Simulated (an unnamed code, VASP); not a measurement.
One calculation of As, two programs

INCAR

```
ALGO = Normal
EDIFF = 1E-6
EDIFFG = -0.01
ENCUT = 600
GGA = PE
IBRION = 2
ISIF = 3
ISMEAR = 0
LASPH = True
LCHARG = False
LREAL = False
LWAVE = False
NELM = 100
NSW = 100
PREC = Accurate
SIGMA = 0.1
```

File KPOINTS:

```
k-points
0
Gamma
  6 6 10
```

File POSCAR:

```
As
1.0
    7.7865501881      0.0000000000      0.0000000000
   -3.8932750941      6.7433502708      0.0000000000
    0.0000000000      0.0000000000      3.9639618720
As
8
Direct
    0.8128652911      0.1871347089      0.5000000000
    0.8128652911      0.6257305822      0.5000000000
    0.3742694178      0.1871347089      0.5000000000
    0.1871347089      0.8128652911      0.5000000000
    0.1871347089      0.3742694178      0.5000000000
    0.6257305822      0.8128652911      0.5000000000
    0.3333333333      0.6666666667      0.0000000000
    0.6666666667      0.3333333333      0.0000000000
```

Input for the unnamed code:

```yaml
crystal:
  lattice:
    - [7.7865501881, 0.0, 0.0]
    - [-3.8932750941, 6.7433502708, 0.0]
    - [0.0, 0.0, 3.963961872]
  atoms:
    - { symbol: As, position: [0.8128652911, 0.1871347089, 0.5] }
    - { symbol: As, position: [0.8128652911, 0.6257305822, 0.5] }
    - { symbol: As, position: [0.3742694178, 0.1871347089, 0.5] }
    - { symbol: As, position: [0.1871347089, 0.8128652911, 0.5] }
    - { symbol: As, position: [0.1871347089, 0.3742694178, 0.5] }
    - { symbol: As, position: [0.6257305822, 0.8128652911, 0.5] }
    - { symbol: As, position: [0.3333333333, 0.6666666667, 0.0] }
    - { symbol: As, position: [0.6666666667, 0.3333333333, 0.0] }
basis:
  ecutwfc: 420
kpoints:
  mp_grid: { grid: [6, 6, 10] }
hamiltonian:
  xc: pbe
scf:
  occupations: { method: gaussian, width: 0.1 }
output:
  forces: true
  stress: true
  eigenvalues: true
relax:
  adjacent_minimum: "off"
  f_tol: 0.01
  max_steps: 80
  cell: { stress_tol: 0.05 }
```

Alike in both runs: task relaxation of cell and atoms; functional PBE; k mesh 6 × 6 × 10; occupations gaussian, width 0.1 eV; no spin polarisation.

|  | VASP | unnamed code |
| --- | --- | --- |
| version | VASP 6.6.1 | unnamed code |
| potentials or method | VASP PAW PBE potentials, release 64 (As) | scalar-relativistic, plane waves, PAW |
| plane-wave cutoff (eV) | 600 | 420 |
| valence electrons in the cell | 40 | 120 |

```tsv
	VASP	unnamed code	unnamed code less VASP
gap on the k mesh at the Fermi level, each at its own relaxed structure (eV)	none	none	-
relaxed volume (Å³/atom)	26.08	26.02	-0.060
relaxed length of the cell vector where the two differ most in proportion (Å)	7.793	7.787	-0.0060
```

A gap of «none» marks a metal or a gap that the smearing closes. VASP's potentials hold 40 valence electrons a cell and the unnamed code's 120, so a difference there can come from the potentials and not from the codes.

Time and hardware:

- unnamed code: 136 s of wall time on 1 thread of an Intel Xeon at 2.5 GHz (Skylake/Cascade Lake), started by `dft run input.yaml --threads 1 --pin off --max-ram 2560MiB --backend cpu --events-out ev --progress --plain --runs-dir out`.

Each time is that of a single run on a shared host, so it is rough. The unnamed code's time covers its whole relaxation, of 2 steps. The unnamed code was a development build.
